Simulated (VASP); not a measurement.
Here is a VASP 6.6.1 calculation.

Contents of INCAR:

```
SYSTEM = YIn
ALGO = Normal
EDIFF = 1E-6
ENCUT = 520
ISIF = 2
ISMEAR = -1
ISPIN = 2
LASPH = .TRUE.
LCHARG = .FALSE.
LMAXMIX = 4
LORBIT = 11
LREAL = .FALSE.
LWAVE = .FALSE.
MAGMOM = 0.2 0.2
NBANDS = 23
NELM = 150
PREC = Accurate
SIGMA = 0.03
```

The input KPOINTS:

```
k-points
0
G
  11 11 9
  0 0 0
```

POSCAR

```
YIn
1.0
    3.5424350136      0.0000000000      0.0000000000
    0.0000000000      3.5424350136      0.0000000000
    0.0000000000      0.0000000000      4.1949607700
Y In
1 1
Direct
    0.0000000000      0.0000000000      0.0000000000
    0.5000000000      0.5000000000      0.5000000000
```

Potentials or basis: VASP PAW LDA potentials, release 64 (Y_sv, In_d).

The run is started by

```sh
$ cat potpaw_LDA.64/Y_sv/POTCAR potpaw_LDA.64/In_d/POTCAR > POTCAR
$ mpirun -np 1 vasp_std > vasp.out
```

Problem. Estimate the net moment.

Solution. 0.00 μB per cell.

Problem. What does it give for the pressure?

Solution. -4.2 GPa.

Problem. Predict the band gap on the k mesh.

Solution. Zero (filled and empty bands overlap).

Stress tensor (GPa, compression positive):
```
-4.10  0.00  0.00
 0.00 -4.10  0.00
 0.00  0.00 -4.26
```

Caveat: the cell stands under tension; spin-orbit coupling is left out, which moves the levels of the heavy elements.

Time and hardware: the LDA single point behind this (2 atoms in its input) took 94 s of wall time on one MPI rank of Intel Xeon 6975P-C (Granite Rapids). The host was shared, so the time is rough.
